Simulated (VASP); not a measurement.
# Mg32HO32 (a cell with a defect) in VASP: single point with PBEsol

Aim: the single point of Mg32HO32 (a cell with a defect) with PBEsol.

All numbers are computed with VASP 6.6.1; they aren't measurements. Logs are shortened: lines on timing, memory, paths and dates and some standing lists are left out, and cuts for length are marked.

### 1 The cell of the first run

The cell holds a defect, 65 atoms: a = 8.429 Å, b = 8.429 Å, c = 8.429 Å, α = 90.00°, β = 90.00°, γ = 90.00°.

### 2 Single point, PBEsol, collinear spin

File INCAR:

```
SYSTEM = Mg32HO32
PREC     = Accurate       ! precision mode
ENCUT    = 520            ! plane-wave cutoff, eV
EDIFF    = 1E-6           ! SCF threshold, eV
ISMEAR   = -1             ! smearing method
SIGMA    = 0.05           ! smearing width, eV
LREAL    = Auto         
LASPH    = .True.         ! aspherical terms in the spheres
NELM     = 150            ! most SCF steps
ALGO     = Normal         ! electronic algorithm
ISIF     = 2              ! what is computed and relaxed
LWAVE    = .False.        ! write WAVECAR
LCHARG   = .True.         ! write CHGCAR
ISPIN    = 2              ! spin polarisation
MAGMOM   = 0 0 0 0.111 0 0 0 0 0 0 0 0 0 0.111 0 0 0 0 0 0 0 0 0.111 0 0.111 0 0 0 0 0 0 0 0 0 0 0 0 0 0 0.111 0 0.111 0 0 0 0 0 0 0 0 0.111 0 0 0 0 0 0 0 0 0 0.111 0 0 0 0.111 ! initial moments
LORBIT   = 11             ! projections on sites
GGA      = PS             ! functional
LELF     = .True.         ! ELF
LVHAR    = .True.       
NBANDS   = 170            ! bands
ISYM     = 0
```

File KPOINTS:

```
Automatic mesh
0
Gamma
  1 1 1
  0.25 0.25 0.25
```

File POSCAR:

```
Mg32HO32
1.0
    8.4288080000      0.0000000000      0.0000000000
    0.0000000000      8.4288080000      0.0000000000
    0.0000000000      0.0000000000      8.4288080000
O Mg H
32 32 1
Direct
    0.2499670000      0.9991490000      0.9991360000
    0.2499660000      0.0000510000      0.5002080000
    0.2499650000      0.5002260000      0.0000480000
    0.2426500000      0.5075440000      0.5075070000
    0.7500650000      0.0001640000      0.0001630000
    0.7510690000      0.9991750000      0.5001740000
    0.7510760000      0.5002090000      0.9991430000
    0.7501380000      0.5001820000      0.5001840000
    0.9991110000      0.2499920000      0.9991320000
    0.9999910000      0.2500110000      0.5002090000
    0.0001130000      0.7501060000      0.0001630000
    0.9990550000      0.7511020000      0.5001850000
    0.5001970000      0.2500040000      0.0000680000
    0.5075220000      0.2426450000      0.5074700000
    0.5001990000      0.7511010000      0.9991550000
    0.5002400000      0.7501920000      0.5001620000
    0.9991020000      0.9991640000      0.2500040000
    0.0001100000      0.0001700000      0.7500640000
    0.9999670000      0.5002110000      0.2500080000
    0.9990700000      0.5002130000      0.7510880000
    0.5002070000      0.0000330000      0.2499890000
    0.5002020000      0.9991270000      0.7510840000
    0.5075380000      0.5075370000      0.2426610000
    0.5002290000      0.5002070000      0.7501640000
    0.2426190000      0.2426810000      0.2426630000
    0.2500010000      0.2500300000      0.7501320000
    0.2499570000      0.7501480000      0.2500180000
    0.2499870000      0.7511040000      0.7510810000
    0.7501280000      0.2500040000      0.2499960000
    0.7510700000      0.2500330000      0.7511000000
    0.7511100000      0.7511160000      0.2500440000
    0.7500490000      0.7500680000      0.7500280000
    0.9999020000      0.9999480000      0.9999200000
    0.9994550000      0.9994610000      0.5001190000
    0.9994580000      0.5001460000      0.9994650000
    0.9986430000      0.5011620000      0.5011180000
    0.5001170000      0.9995070000      0.9994290000
    0.5010700000      0.9986140000      0.5011410000
    0.5010680000      0.5011010000      0.9985960000
    0.5029370000      0.5030500000      0.5030340000
    0.2491050000      0.2491480000      0.9986250000
    0.2471990000      0.2471960000      0.5029620000
    0.2500940000      0.7507500000      0.9994620000
    0.2490830000      0.7516130000      0.5010920000
    0.7507060000      0.2501340000      0.9994720000
    0.7515440000      0.2491320000      0.5010840000
    0.7502330000      0.7502760000      0.9999080000
    0.7507110000      0.7507740000      0.5001330000
    0.2491260000      0.9986430000      0.2491120000
    0.2500820000      0.9995190000      0.7507280000
    0.2471840000      0.5030060000      0.2471830000
    0.2490640000      0.5010940000      0.7515830000
    0.7506840000      0.9995020000      0.2500670000
    0.7502450000      0.9999530000      0.7502860000
    0.7515410000      0.5011140000      0.2490950000
    0.7507250000      0.5001490000      0.7507430000
    0.9986100000      0.2491450000      0.2491320000
    0.9994770000      0.2501190000      0.7507040000
    0.9995060000      0.7507460000      0.2500650000
    0.9999550000      0.7502930000      0.7502950000
    0.5029500000      0.2472150000      0.2472650000
    0.5010610000      0.2491130000      0.7515320000
    0.5010380000      0.7515890000      0.2490630000
    0.5000700000      0.7507500000      0.7507590000
    0.3750290000      0.3752830000      0.3751780000
```

Potentials or basis: VASP PAW PBE potentials, release 64 (O, Mg, H).

Command:

```
$ cat potpaw_PBE.64/O/POTCAR potpaw_PBE.64/Mg/POTCAR potpaw_PBE.64/H/POTCAR > POTCAR
$ mpirun -np 1 vasp_std > vasp.out
```

OUTCAR:

```text
SYSTEM = Mg32HO32
   PREC = Accurate
   ENCUT = 520
   EDIFF = 1E-6
   ISMEAR = -1
   LREAL = Auto
   LASPH = .True.
   NELM = 150
   ISIF = 2
   ISPIN = 2
   LORBIT = 11
   GGA = PS
   ISYM = 0

 ion  position               nearest neighbor table
   1  0.250  0.999  0.999-  43 2.09  50 2.09  49 2.11  41 2.11  33 2.11  37 2.11
   2  0.250  0.000  0.500-  42 2.08  44 2.09  34 2.11  50 2.11  49 2.12  38 2.12
   3  0.250  0.500  0.000-  51 2.08  52 2.09  35 2.11  43 2.11  41 2.12  39 2.12
   4  0.243  0.508  0.508-  36 2.06  44 2.06  52 2.06  40 2.19  51 2.19  42 2.20
   5  0.750  0.000  0.000-  33 2.11  54 2.11  47 2.11  53 2.11  37 2.11  45 2.11
   6  0.751  0.999  0.500-  34 2.09  48 2.09  46 2.11  38 2.11  53 2.11  54 2.11
[... 75 lines left out ...]
                            33 2.97  46 2.97  55 2.97  35 2.98  34 2.98  41 2.99  49 2.99  42 2.99
  58  0.999  0.250  0.751-  30 2.09   9 2.09  18 2.11  20 2.11  10 2.11  26 2.11  42 2.95  45 2.97
                            41 2.97  46 2.97  56 2.97  35 2.97  33 2.98  54 2.98  52 2.98  36 2.98
  59  1.000  0.751  0.250-  31 2.09  17 2.09  11 2.11  12 2.11  27 2.11  19 2.11  51 2.95  49 2.97
                            53 2.97  55 2.97  34 2.97  48 2.97  33 2.98  47 2.98  44 2.98  36 2.98
  60  1.000  0.750  0.750-  11 2.11  18 2.11  32 2.11  28 2.11  20 2.11  12 2.11  52 2.97  36 2.97
                            44 2.97  33 2.98  43 2.98  35 2.98  47 2.98  34 2.98  50 2.98  54 2.98
  61  0.503  0.247  0.247-  65 1.87  29 2.08  21 2.08  13 2.08  14 2.19  23 2.19  25 2.19  53 2.95
                            37 2.95  45 2.95  49 2.99  46 2.99  38 3.00  41 3.00  55 3.00  39 3.00
  62  0.501  0.249  0.752-  14 2.06  13 2.09  22 2.11  30 2.11  26 2.12  24 2.12  37 2.97  45 2.97
                            54 2.97  41 2.97  39 2.97  50 2.98  56 2.98  38 2.99  46 2.99  42 2.99
  63  0.501  0.752  0.249-  23 2.06  21 2.09  15 2.11  31 2.11  27 2.12  16 2.12  37 2.97  53 2.97
                            47 2.97  49 2.97  38 2.97  43 2.98  48 2.98  39 2.99  55 2.99  51 2.99
  64  0.500  0.751  0.751-  22 2.09  15 2.09  32 2.11  28 2.11  24 2.11  16 2.11  40 2.95  37 2.96
                            38 2.97  39 2.97  43 2.97  50 2.97  47 2.98  54 2.98  44 2.98  52 2.98
  65  0.375  0.375  0.375-  40 1.87  51 1.87  42 1.87  61 1.87

IMPORTANT INFORMATION: All symmetrisations will be switched off!
NOSYMM: (Re-)initialisation of all symmetry stuff for point group C_1.

----------------------------------------------------------------------------------------

                                     Primitive cell

  volume of cell :     598.8230

  direct lattice vectors                    reciprocal lattice vectors
     8.428808000  0.000000000  0.000000000     0.118640738  0.000000000  0.000000000
     0.000000000  8.428808000  0.000000000     0.000000000  0.118640738  0.000000000
     0.000000000  0.000000000  8.428808000     0.000000000  0.000000000  0.118640738

  length of vectors
     8.428808000  8.428808000  8.428808000     0.118640738  0.118640738  0.118640738

  position of ions in fractional coordinates (direct lattice)
     0.249967000  0.999149000  0.999136000
     0.249966000  0.000051000  0.500208000
     0.249965000  0.500226000  0.000048000
     0.242650000  0.507544000  0.507507000
     0.750065000  0.000164000  0.000163000
     0.751069000  0.999175000  0.500174000
[... 57 lines left out ...]
     0.500070000  0.750750000  0.750759000
     0.375029000  0.375283000  0.375178000

  ion indices of the primitive-cell ions
   primitive index   ion index
                 1           1
                 2           2
                 3           3
                 4           4
                 5           5
                 6           6
[... 57 lines left out ...]
                64          64
                65          65

----------------------------------------------------------------------------------------

 KPOINTS: Automatic mesh

Automatic generation of k-mesh.
 Grid dimensions read from file:
 generate k-points for:    1    1    1

 Generating k-lattice:

  Cartesian coordinates                     Fractional coordinates (reciprocal lattice)
[... 52 lines left out ...]
   EMIN   =  10.00;   EMAX   =-10.00  energy-range for DOS
   EFERMI =   0.00;   METHOD = LEGACY
   ISMEAR =    -1;   SIGMA  =   0.05  broadening in eV -4-tet -1-fermi 0-gaus
   EFERMI_NEDOS =   21; number of points for ismear=-14 and -15
   IALGO  =     38    algorithm
   IMIX   =      4    mixing-type and parameters
     AMIX     =   0.40;   BMIX     =  1.00
     AMIX_MAG =   1.60;   BMIX_MAG =  1.00
  volume/ion in A,a.u.               =       9.21        62.17
  Fermi-wavevector in a.u.,A,eV,Ry     =   1.234866  2.333558 20.747431  1.524893
  Thomas-Fermi vector in A             =   2.369538
   LORBIT       =     11    0 simple, 1 ext, 2 COOP (PROOUT), +10 PAW based schemes
   GGA     = PS    functional components
   LHFCALC =     F    Hartree Fock is set to
   AEXX    =    0.0000 exact exchange contribution
   IVDW    =     0    specifies the selected vdW correction
   LEPSILON=     F    determine dielectric tensor
   LRPA    =     F    only Hartree local field effects (RPA)
 spin polarized calculation
  energy-cutoff  :      520.00
  volume of cell :      598.82
 maximum number of plane-waves:     16125
 NGX is ok and might be reduce to    64

 number of electron     256.9999909 magnetization       0.9999829

 Free energy of the ion-electron system (eV)
  ---------------------------------------------------
  ext. energy  EPLUGINS =         0.00000000
  ---------------------------------------------------
  free energy    TOTEN  =      -399.98113274 eV

  energy without entropy =     -399.98112776  energy(sigma->0) =     -399.98113025

 E-fermi :   6.0972     XC(G=0): -11.3250

 val. band max:        5.4717688515   @ k =  -0.2500   0.2500   0.2500
 cond. band min:       6.7227332692   @ k =   0.2500   0.2500   0.2500
 fundamental gap:      1.2509644177
 Fermi energy:         6.0972409258

 spin component 1

 k-point     1 :       0.2500    0.2500    0.2500
  band No.  band energies     occupation
      1     -13.9890      1.00000
      2     -13.5982      1.00000
      3     -13.5955      1.00000
      4     -13.5951      1.00000
      5     -13.2850      1.00000
      6     -13.2806      1.00000
[... 561 lines left out ...]
    139      11.4649      0.00000
    140      11.6849      0.00000
 Fermi energy:         6.0972409258

 spin component 2

 k-point     1 :       0.2500    0.2500    0.2500
  band No.  band energies     occupation
      1     -13.9638      1.00000
      2     -13.5816      1.00000
      3     -13.5812      1.00000
      4     -13.5519      1.00000
      5     -13.2669      1.00000
      6     -13.2666      1.00000
[... 561 lines left out ...]
    139      11.4762      0.00000
    140      11.7062      0.00000
 [bands above 140 left out]

------------------------ aborting loop because EDIFF is reached ----------------------------------------

  FORCE on cell =-STRESS in cart. coord.  units (eV):
  Direction    XX          YY          ZZ          XY          YZ          ZX
  --------------------------------------------------------------------------------------
  -------------------------------------------------------------------------------------
  Total        3.7920587      3.7941577      3.7852968      0.0003414      0.0022074      0.0035920
  in kB       10.1458198     10.1514358     10.1277282      0.0009135      0.0059060      0.0096107
  external PRESSURE =      10.1416613 kB  Pullay stress =       0.0000000 kB

 VOLUME and BASIS-vectors are now :
 -----------------------------------------------------------------------------
  energy-cutoff  :      520.00
  volume of cell :      598.82
      direct lattice vectors                 reciprocal lattice vectors
     8.428808000  0.000000000  0.000000000     0.118640738  0.000000000  0.000000000
     0.000000000  8.428808000  0.000000000     0.000000000  0.118640738  0.000000000
     0.000000000  0.000000000  8.428808000     0.000000000  0.000000000  0.118640738

 POSITION                                       TOTAL-FORCE (eV/Angst)
 -----------------------------------------------------------------------------------
      2.10692      8.42164      8.42153         0.001666     -0.008514     -0.010061
      2.10692      0.00043      4.21616        -0.000540     -0.005214      0.003003
      2.10691      4.21631      0.00040        -0.001347      0.002465     -0.007129
      2.04525      4.27799      4.27768        -0.000902      0.003159      0.005596
      6.32215      0.00138      0.00137        -0.000858     -0.006234     -0.009386
      6.33062      8.42185      4.21587         0.006203     -0.008787      0.009493
[... 57 lines left out ...]
      4.21499      6.32793      6.32800         0.003227     -0.005648     -0.008011
      3.16105      3.16319      3.16230         0.002328     -0.004862     -0.003012
 -----------------------------------------------------------------------------------
    total drift:                               -0.011612     -0.015519     -0.014301

  FREE ENERGIE OF THE ION-ELECTRON SYSTEM (eV)
  ---------------------------------------------------
  free  energy   TOTEN  =      -399.9811327378 eV

  energy  without entropy=     -399.9811277592  energy(sigma->0) =     -399.98113025

 total charge

# of ion       s       p       d       tot
------------------------------------------
    1        1.538   3.543   0.000   5.081
    2        1.537   3.541   0.000   5.078
    3        1.537   3.541   0.000   5.078
    4        1.547   3.515   0.000   5.063
    5        1.537   3.541   0.000   5.078
    6        1.538   3.543   0.000   5.081
[... 57 lines left out ...]
   64        0.151   0.182   0.080   0.413
   65        0.534   0.017   0.000   0.551
--------------------------------------------------
tot         54.580 119.078   2.576 176.234

 magnetization (x)

# of ion       s       p       d       tot
------------------------------------------
    1        0.000   0.002   0.000   0.003
    2       -0.000  -0.000   0.000  -0.000
    3       -0.000  -0.000   0.000  -0.000
    4        0.009   0.093   0.000   0.103
    5        0.000   0.000   0.000   0.000
    6        0.000   0.002   0.000   0.003
[... 57 lines left out ...]
   64        0.000   0.000   0.000   0.000
   65        0.268   0.001   0.000   0.269
--------------------------------------------------
tot          0.313   0.409   0.014   0.736
```

Run time: 31 min. Hardware: 1 thread of Intel Xeon Platinum 8259CL at 2.50GHz (Skylake/Cascade Lake), shared host; peak memory 1.1 GiB.

What came out:

- Free energy: -399.9811 eV
- Pressure: 1.0 GPa
- Largest force: 0.018 eV/Å
- Band gap on the k mesh: 1.25 eV
- Net moment: 1.00 μB per cell
- Site moments: O +0.00, -0.00, +0.10 (each value once); Mg -0.00, +0.00 (each value once); H +0.27 μB
- Valence electrons inside the program's atomic spheres: O 5.08, 5.06 (each value once); Mg 0.41, 0.42 (each value once); H 0.55

Forces on the atoms (eV/Å):
```
O    0.002 -0.009 -0.010
O   -0.001 -0.005  0.003
O   -0.001  0.002 -0.007
O   -0.001  0.003  0.006
O   -0.001 -0.006 -0.009
O    0.006 -0.009  0.009
O    0.007  0.008 -0.010
O    0.002  0.006  0.006
O   -0.005  0.002 -0.010
O    0.002 -0.002  0.003
O   -0.001 -0.001 -0.009
O    0.002  0.007  0.009
O   -0.001 -0.002 -0.009
O   -0.006  0.002  0.004
O    0.002  0.007 -0.012
O   -0.007  0.001  0.008
O   -0.004 -0.009 -0.002
O   -0.001 -0.007  0.002
O    0.004  0.003 -0.005
O    0.000  0.007  0.008
O   -0.003 -0.003 -0.003
O    0.001 -0.006  0.008
O   -0.006  0.000 -0.001
O   -0.005  0.004  0.003
O    0.006  0.002  0.003
O   -0.003 -0.004  0.004
O    0.000  0.004 -0.006
O   -0.002  0.006  0.007
O    0.003 -0.002 -0.004
O    0.005 -0.004  0.007
O    0.002  0.006 -0.008
O    0.002  0.004  0.008
Mg   0.003  0.005  0.006
Mg   0.001  0.008 -0.003
Mg   0.002 -0.003  0.008
Mg  -0.007 -0.012 -0.012
Mg  -0.001  0.006  0.011
Mg  -0.003  0.002 -0.014
Mg  -0.004 -0.009  0.006
Mg   0.009  0.000 -0.003
Mg   0.005  0.003  0.003
Mg  -0.003  0.001 -0.001
Mg  -0.002 -0.002  0.007
Mg   0.008 -0.002 -0.008
Mg  -0.003 -0.001  0.007
Mg   0.002  0.007 -0.008
Mg   0.002  0.000  0.008
Mg  -0.004 -0.007 -0.006
Mg   0.003  0.002  0.005
Mg  -0.002  0.004 -0.003
Mg  -0.003 -0.001  0.000
Mg   0.009 -0.006 -0.002
Mg  -0.001  0.004  0.004
Mg   0.002  0.003 -0.004
Mg   0.001 -0.006  0.011
Mg  -0.005 -0.004 -0.008
Mg  -0.003  0.004  0.006
Mg   0.000 -0.001 -0.003
Mg  -0.004 -0.003  0.003
Mg  -0.003  0.000 -0.003
Mg   0.002  0.001 -0.002
Mg  -0.002  0.009  0.002
Mg   0.001 -0.001  0.012
Mg   0.003 -0.006 -0.008
H    0.002 -0.005 -0.003
```

Levels at points of the mesh, in eV from the valence-band top:
Spin up:
```
           k point  band 126  band 127  band 128  band 129  band 130  band 131  band 132  band 133
(0.25, 0.25, 0.25)     -2.82     -2.52     -2.51      0.00      3.27      4.73      4.73      4.89
```
Spin down:
```
           k point  band 126  band 127  band 128  band 129  band 130  band 131
(0.25, 0.25, 0.25)     -2.80     -2.49     -2.49      1.25      3.31      4.75
```

Caveat: the PAW data sets were made with another functional, which shifts forces and pressure a little.
